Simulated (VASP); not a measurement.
# Rh (I4/mmm) in VASP: notebook, part 2 of 2

VASP 6.6.1. Earlier steps stand in the parts before.

### Step 3. Electric field gradients, LDA (zz strain of -1 %)

INCAR reads:

```
SYSTEM = Rh
PREC = Accurate
ENCUT = 400
EDIFF = 1E-8
ISMEAR = -1
SIGMA = 0.03
LREAL = .FALSE.
LASPH = .TRUE.
NELM = 120
ALGO = Normal
ISIF = 2
LWAVE = .FALSE.
LCHARG = .FALSE.
GGA = CA
LEFG = .TRUE.
NBANDS = 14
GGA_COMPAT = .FALSE.
```

KPOINTS reads:

```
Automatic mesh
0
G
  16 16 16
  0 0 0
```

POSCAR reads:

```
Rh
1.0
    0.0000000000      1.9015500000      1.8825345000
    1.9015500000      0.0000000000      1.8825345000
    1.9015500000      1.9015500000      0.0000000000
Rh
1
Direct
    0.0000000000      0.0000000000      0.0000000000
```

Potentials or basis: VASP PAW LDA potentials, release 64 (Rh_pv).

Started as:

```
> cat potpaw_LDA.64/Rh_pv/POTCAR > POTCAR
> mpirun -np 1 vasp_std > vasp.out
```

OUTCAR:

```text
SYSTEM = Rh
   PREC = Accurate
   ENCUT = 400
   EDIFF = 1E-8
   ISMEAR = -1
   LREAL = .FALSE.
   LASPH = .TRUE.
   NELM = 120
   ISIF = 2
   GGA = CA

 ion  position               nearest neighbor table
   1  0.000  0.000  0.000-

  LATTYP: Found a body centered tetragonal cell.
 ALAT       =     2.6891977995
 C/A-ratio  =     1.4000714267

  Lattice vectors:

 A1 = (   0.0000000000,  -1.9015500000,  -1.8825345000)
 A2 = (   0.0000000000,   1.9015500000,  -1.8825345000)
 A3 = (   1.9015500000,   0.0000000000,   1.8825345000)

Analysis of symmetry for initial positions (statically):
=====================================================================
 Subroutine PRICEL returns:
 Original cell was already a primitive cell.

 Routine SETGRP: Setting up the symmetry group for a
 body centered tetragonal supercell.

 Subroutine GETGRP returns: Found 16 space group operations
 (whereof 16 operations were pure point group operations)
 out of a pool of 16 trial point group operations.

The static configuration has the point symmetry D_4h.

Analysis of symmetry for dynamics (positions and initial velocities):
=====================================================================
 Subroutine PRICEL returns:
 Original cell was already a primitive cell.

 Routine SETGRP: Setting up the symmetry group for a
 body centered tetragonal supercell.

 Subroutine GETGRP returns: Found 16 space group operations
 (whereof 16 operations were pure point group operations)
 out of a pool of 16 trial point group operations.

The dynamic configuration has the point symmetry D_4h.

 Subroutine INISYM returns: Found 16 space group operations
 (whereof 16 operations are pure point group operations),
 and found     1 'primitive' translations

----------------------------------------------------------------------------------------

                                     Primitive cell

  volume of cell :      13.6141

  direct lattice vectors                    reciprocal lattice vectors
     0.000000000  1.901550000  1.882534500    -0.262943388  0.262943388  0.265599382
     1.901550000  0.000000000  1.882534500     0.262943388 -0.262943388  0.265599382
     1.901550000  1.901550000  0.000000000     0.262943388  0.262943388 -0.265599382

  length of vectors
     2.675785594  2.675785594  2.689197800     0.456969893  0.456969893  0.456969893

  position of ions in fractional coordinates (direct lattice)
     0.000000000  0.000000000  0.000000000

  ion indices of the primitive-cell ions
   primitive index   ion index
                 1           1

----------------------------------------------------------------------------------------

 KPOINTS: Automatic mesh

Automatic generation of k-mesh.
 Grid dimensions read from file:
 generate k-points for:   16   16   16

 Generating k-lattice:

  Cartesian coordinates                     Fractional coordinates (reciprocal lattice)
[... 73 lines left out ...]
   EMIN   =  10.00;   EMAX   =-10.00  energy-range for DOS
   EFERMI =   0.00;   METHOD = LEGACY
   ISMEAR =    -1;   SIGMA  =   0.03  broadening in eV -4-tet -1-fermi 0-gaus
   EFERMI_NEDOS =   21; number of points for ismear=-14 and -15
   IALGO  =     38    algorithm
   IMIX   =      4    mixing-type and parameters
     AMIX     =   0.40;   BMIX     =  1.00
     AMIX_MAG =   1.60;   BMIX_MAG =  1.00
  volume/ion in A,a.u.               =      13.61        91.87
  Fermi-wavevector in a.u.,A,eV,Ry     =   1.690866  3.195273 38.899420  2.859027
  Thomas-Fermi vector in A             =   2.772736
   LORBIT       =      0    0 simple, 1 ext, 2 COOP (PROOUT), +10 PAW based schemes
   GGA     = CA    functional components
   LHFCALC =     F    Hartree Fock is set to
   AEXX    =    0.0000 exact exchange contribution
   IVDW    =     0    specifies the selected vdW correction
   LEPSILON=     F    determine dielectric tensor
   LRPA    =     F    only Hartree local field effects (RPA)
 non-spin polarized calculation
  energy-cutoff  :      400.00
  volume of cell :       13.61
 maximum number of plane-waves:       262
 NGX is ok and might be reduce to    18

 number of electron      15.0000008 magnetization

 Free energy of the ion-electron system (eV)
  ---------------------------------------------------
  ext. energy  EPLUGINS =         0.00000000
  ---------------------------------------------------
  free energy    TOTEN  =        -8.67429014 eV

  energy without entropy =       -8.66984434  energy(sigma->0) =       -8.67206724

 E-fermi :  11.8829     XC(G=0): -14.4144

 val. band max:       11.8809639845   @ k =  -0.3750   0.0000   0.2500
 cond. band min:      11.8831497908   @ k =   0.4375   0.1250   0.0625
 fundamental gap:      0.0021858063
 Fermi energy:        11.8828902741

 k-point     1 :       0.0000    0.0000    0.0000
  band No.  band energies     occupation
      1     -34.2870      2.00000
      2     -34.2870      2.00000
      3     -34.2824      2.00000
      4       3.7882      2.00000
      5       8.7011      2.00000
      6       8.7011      2.00000
      7       8.8110      2.00000
      8      10.8306      2.00000
      9      10.9635      2.00000
     10      27.8360      0.00000
     11      32.2366      0.00000
     12      33.1915      0.00000
     13      33.1915      0.00000
     14      33.5057      0.00000
[... 377 lines left out ...]
      1     -34.3586      2.00000
      2     -34.3047      2.00000
      3     -34.2932      2.00000
      4       4.2027      2.00000
      5       8.5065      2.00000
      6       8.8502      2.00000
      7       9.0028      2.00000
      8      10.6445      2.00000
      9      10.9793      2.00000
     10      28.4350      0.00000
     11      31.5927      0.00000
     12      32.2393      0.00000
     13      33.5511      0.00000
     14      34.0507      0.00000

 [... further k-points ...]

------------------------ aborting loop because EDIFF is reached ----------------------------------------

  FORCE on cell =-STRESS in cart. coord.  units (eV):
  Direction    XX          YY          ZZ          XY          YZ          ZX
  --------------------------------------------------------------------------------------
  -------------------------------------------------------------------------------------
  Total       -0.8297694     -0.8297694     -0.6207986      0.0000000      0.0000000     -0.0000000
  in kB      -97.6516441    -97.6516441    -73.0588552      0.0000000      0.0000000     -0.0000000
  external PRESSURE =     -89.4540478 kB  Pullay stress =       0.0000000 kB

 VOLUME and BASIS-vectors are now :
 -----------------------------------------------------------------------------
  energy-cutoff  :      400.00
  volume of cell :       13.61
      direct lattice vectors                 reciprocal lattice vectors
     0.000000000  1.901550000  1.882534500    -0.262943388  0.262943388  0.265599382
     1.901550000  0.000000000  1.882534500     0.262943388 -0.262943388  0.265599382
     1.901550000  1.901550000  0.000000000     0.262943388  0.262943388 -0.265599382

 POSITION                                       TOTAL-FORCE (eV/Angst)
 -----------------------------------------------------------------------------------
      0.00000      0.00000      0.00000         0.000000      0.000000      0.000000
 -----------------------------------------------------------------------------------
    total drift:                                0.000000     -0.000000     -0.000000

  FREE ENERGIE OF THE ION-ELECTRON SYSTEM (eV)
  ---------------------------------------------------
  free  energy   TOTEN  =        -8.6742901405 eV

  energy  without entropy=       -8.6698443441  energy(sigma->0) =       -8.67206724

 Electric field gradients (V/A^2)
---------------------------------------------------------------------
 ion       V_xx      V_yy      V_zz      V_xy      V_xz      V_yz
---------------------------------------------------------------------
   1       0.496     0.496    -0.991     0.001     0.001     0.001
---------------------------------------------------------------------

 Electric field gradients after diagonalization (V/A^2)
 (convention: |V_zz| > |V_xx| > |V_yy|)
----------------------------------------------------------------------
 ion       V_xx      V_yy      V_zz     asymmetry (V_yy - V_xx)/ V_zz
----------------------------------------------------------------------
   1       0.496     0.495    -0.991       0.002
----------------------------------------------------------------------

           NMR quadrupolar parameters

 Cq : quadrupolar parameter    Cq=e*Q*V_zz/h
 eta: asymmetry parameters     (V_yy - V_xx)/ V_zz
 Q  : nuclear electric quadrupole moment in mb (millibarn)
----------------------------------------------------------------------
 ion       Cq(MHz)       eta       Q (mb)
----------------------------------------------------------------------
   1      -0.002       0.002       1.000
----------------------------------------------------------------------
```

OSZICAR:

```text
N       E                     dE             d eps       ncg     rms          rms(c)
DAV:   1     0.100091845314E+03    0.10009E+03   -0.75689E+03  9892   0.949E+02
DAV:   2    -0.793199226582E+01   -0.10802E+03   -0.10342E+03 11122   0.302E+02
DAV:   3    -0.924025907843E+01   -0.13083E+01   -0.13059E+01 11746   0.371E+01
DAV:   4    -0.924497388395E+01   -0.47148E-02   -0.47147E-02 11164   0.229E+00
DAV:   5    -0.924501095412E+01   -0.37070E-04   -0.37071E-04 11410   0.177E-01    0.109E+01
DAV:   6    -0.870004951581E+01    0.54496E+00   -0.92500E-01 10234   0.131E+01    0.359E+00
DAV:   7    -0.867949956420E+01    0.20550E-01   -0.14493E-02 11110   0.140E+00    0.171E+00
DAV:   8    -0.867446443263E+01    0.50351E-02   -0.49917E-03 10366   0.982E-01    0.196E-01
DAV:   9    -0.867428417872E+01    0.18025E-03   -0.24539E-04 10294   0.219E-01    0.435E-02
DAV:  10    -0.867429030245E+01   -0.61237E-05   -0.29706E-06 10954   0.197E-02    0.488E-03
DAV:  11    -0.867429013844E+01    0.16402E-06   -0.49500E-07 11254   0.965E-03    0.376E-04
DAV:  12    -0.867429014051E+01   -0.20709E-08   -0.63885E-09  6716   0.105E-03
   1 F= -.86742901E+01 E0= -.86720672E+01  d E =-.444580E-02
```

stdout:

```text
POSCAR found type information on POSCAR Rh
 POSCAR found :  1 types and       1 ions
 scaLAPACK will be used
 LDA part: xc-table for (Slater(with rela. corr.)+CA(PZ))
 , standard interpolation
 POSCAR, INCAR and KPOINTS ok, starting setup
 FFT: planning ... GRIDC
 FFT: planning ... GRID_SOFT
 FFT: planning ... GRID
 WAVECAR not read
 entering main loop
ion   1
```

Run time: 41 s. Hardware: 1 thread of Intel Xeon 8481C, shared host; peak memory 0.15 GiB.

Results:

```yaml
Free_energy: -8.6743 eV
Pressure: -8.9 GPa
Band_gap_on_the_k_mesh: zero (an odd number of electrons rules out a gap without spin polarisation)
Largest_electric_field_gradient_by_atom: Rh -1.0 V/Å²
```

Electric field gradients, principal values (V/Å²):
```
atom  least  middle  greatest (by size)
1 Rh  0.495   0.496              -0.991
```

Caveat: the cell differs from its parent crystal (zz strain of -1 %); the cell stands under tension; without QUAD_EFG the Cq values of the log hold for a quadrupole moment of 1 mb, not for the nuclei.

### Step 4. Electric field gradients, LDA (zz strain of +1 %)

INCAR reads:

```
ALGO = Normal ; EDIFF = 1E-8
ENCUT = 400 ; GGA = CA
GGA_COMPAT = False ; ISIF = 2
ISMEAR = -1 ; LASPH = True
LCHARG = False ; LEFG = True
LREAL = False ; LWAVE = False
NBANDS = 14 ; NELM = 120
PREC = Accurate ; SIGMA = 0.03
```

KPOINTS reads:

```
k-points
0
Gamma
  16 16 16
```

POSCAR reads:

```
Rh
1.0
    0.0000000000      1.9015500000      1.9205655000
    1.9015500000      0.0000000000      1.9205655000
    1.9015500000      1.9015500000      0.0000000000
Rh
1
Direct
    0.0000000000      0.0000000000      0.0000000000
```

Potentials or basis: VASP PAW LDA potentials, release 64 (Rh_pv).

Started as:

```
> cat potpaw_LDA.64/Rh_pv/POTCAR > POTCAR
> mpirun -np 1 vasp_std > vasp.out
```

OUTCAR:

```text
EDIFF = 1E-8
   ENCUT = 400
   GGA = CA
   ISIF = 2
   ISMEAR = -1
   LASPH = True
   LREAL = False
   NELM = 120
   PREC = Accurate

 ion  position               nearest neighbor table
   1  0.000  0.000  0.000-

  LATTYP: Found a body centered tetragonal cell.
 ALAT       =     2.6891977995
 C/A-ratio  =     1.4283556980

  Lattice vectors:

 A1 = (  -1.9015500000,   0.0000000000,   1.9205655000)
 A2 = (   1.9015500000,   0.0000000000,   1.9205655000)
 A3 = (   0.0000000000,   1.9015500000,  -1.9205655000)

Analysis of symmetry for initial positions (statically):
=====================================================================
 Subroutine PRICEL returns:
 Original cell was already a primitive cell.

 Routine SETGRP: Setting up the symmetry group for a
[... 591 lines left out ...]
  external PRESSURE =    -141.4942366 kB  Pullay stress =       0.0000000 kB

 VOLUME and BASIS-vectors are now :
 -----------------------------------------------------------------------------
  energy-cutoff  :      400.00
  volume of cell :       13.89
      direct lattice vectors                 reciprocal lattice vectors
     0.000000000  1.901550000  1.920565500    -0.262943388  0.262943388  0.260339988
     1.901550000  0.000000000  1.920565500     0.262943388 -0.262943388  0.260339988
     1.901550000  1.901550000  0.000000000     0.262943388  0.262943388 -0.260339988

 POSITION                                       TOTAL-FORCE (eV/Angst)
 -----------------------------------------------------------------------------------
      0.00000      0.00000      0.00000         0.000000      0.000000      0.000000
 -----------------------------------------------------------------------------------
    total drift:                                0.000000     -0.000000     -0.000000

  FREE ENERGIE OF THE ION-ELECTRON SYSTEM (eV)
  ---------------------------------------------------
  free  energy   TOTEN  =        -8.6567414586 eV

  energy  without entropy=       -8.6521757761  energy(sigma->0) =       -8.65445862

 Electric field gradients (V/A^2)
---------------------------------------------------------------------
 ion       V_xx      V_yy      V_zz      V_xy      V_xz      V_yz
---------------------------------------------------------------------
   1      -0.419    -0.419     0.837     0.001     0.001     0.001
---------------------------------------------------------------------

 Electric field gradients after diagonalization (V/A^2)
 (convention: |V_zz| > |V_xx| > |V_yy|)
----------------------------------------------------------------------
 ion       V_xx      V_yy      V_zz     asymmetry (V_yy - V_xx)/ V_zz
----------------------------------------------------------------------
   1      -0.420    -0.417     0.837       0.004
----------------------------------------------------------------------

           NMR quadrupolar parameters

 Cq : quadrupolar parameter    Cq=e*Q*V_zz/h
 eta: asymmetry parameters     (V_yy - V_xx)/ V_zz
 Q  : nuclear electric quadrupole moment in mb (millibarn)
----------------------------------------------------------------------
 ion       Cq(MHz)       eta       Q (mb)
----------------------------------------------------------------------
   1       0.002       0.004       1.000
----------------------------------------------------------------------
```

It took 42 s on 1 thread of Intel Xeon 8481C, shared host; peak memory 0.15 GiB.

Results:

- Free energy: -8.6567 eV
- Pressure: -14.1 GPa
- Band gap on the k mesh: zero (an odd number of electrons rules out a gap without spin polarisation)
- Largest electric field gradient by atom: Rh +0.8 V/Å²

Stress tensor (GPa, compression positive):
```
-13.38   0.00   0.00
  0.00 -13.38   0.00
  0.00   0.00 -15.69
```

Electric field gradients, principal values (V/Å²):
```
atom   least  middle  greatest (by size)
1 Rh  -0.417  -0.420               0.837
```

Caveat: the cell differs from its parent crystal (zz strain of +1 %); the cell stands under tension; without QUAD_EFG the Cq values of the log hold for a quadrupole moment of 1 mb, not for the nuclei.

### Step 5. Overview

```tsv
cell	gap on the mesh (eV)	pressure (GPa)
a = 2.716, b = 2.716, c = 2.689 Å, angles 60.3, 60.3, 59.3°, 1 atom	none	-16.5
a = 2.676, b = 2.676, c = 2.689 Å, angles 59.8, 59.8, 60.3°, 1 atom	none	-8.9
a = 2.703, b = 2.703, c = 2.689 Å, angles 60.2, 60.2, 59.7°, 1 atom	none	-14.1
```

Alike in all rows: task electric field gradients; level LDA; potentials or basis VASP PAW LDA potentials, release 64 (Rh_pv); no spin polarisation; k mesh 16 × 16 × 16; cutoff (eV) 400; smearing fermi-dirac 0.03 eV.

Caveats: the cell stands under tension.

Total energies depend on the potentials used, so only differences within one code and one set of settings carry meaning.
